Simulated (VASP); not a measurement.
A run of VASP 6.6.1 is set up as follows.

The input POSCAR:

```
Pt
1.0
    0.0000000000      1.9609000000      1.9609000000
    1.9609000000      0.0000000000      1.9609000000
    1.9609000000      1.9609000000      0.0000000000
Pt
1
Direct
    0.0000000000      0.0000000000      0.0000000000
```

File INCAR.step1:

```
SYSTEM = Pt
PREC = Accurate
ENCUT = 600
ISMEAR = 1
SIGMA = 0.1
LREAL = .False.
LASPH = .True.
NELM = 80
GGA = PE
ALGO = Normal
EDIFF = 1E-4
LWAVE = .True.
LCHARG = .False.
```

The input INCAR.step2:

```
SYSTEM = Pt
PREC = Accurate
ENCUT = 600
EDIFF = 1E-6
ISMEAR = 1
SIGMA = 0.1
LREAL = .False.
LASPH = .True.
NELM = 80
ALGO = Normal
ISIF = 3
LWAVE = .False.
LCHARG = .False.
METAGGA = R2SCAN
LMIXTAU = .True.
IBRION = 2
NSW = 80
EDIFFG = -0.01
ISTART = 1
```

KPOINTS

```
regular mesh
0
Gamma
  20 20 20
  0 0 0
```

Potentials or basis: VASP PAW PBE potentials, release 64 (Pt).

Launch:

```bash
$ cat potpaw_PBE.64/Pt/POTCAR > POTCAR
$ cp INCAR.step1 INCAR
$ mpirun -np 1 vasp_std > vasp.out
$ cp INCAR.step2 INCAR
$ mpirun -np 1 vasp_std > vasp.out
```

Problem. What does it give for the band gap on the k mesh?

Solution. Zero (bands 5 and 6 overlap by 2.32 eV).

Problem. What does it give for the relaxed volume?

Solution. 15.33 Å³/atom.

Final structure:
```
CELL_PARAMETERS angstrom
0.00000 1.97178 1.97178
1.97178 0.00000 1.97178
1.97178 1.97178 0.00000
ATOMIC_POSITIONS crystal
Pt 0.00000 0.00000 0.00000
```

Caveat: the PAW data sets were made with another functional, which shifts forces and pressure a little; spin-orbit coupling is left out, which moves the levels of the heavy elements. Zero-point motion and thermal expansion aren't in these numbers.

Run time: the r2SCAN cell relaxation behind this needed 5 min of wall time on one MPI rank of AMD EPYC 9R14 (Zen 4). The host was shared, so the time is rough.
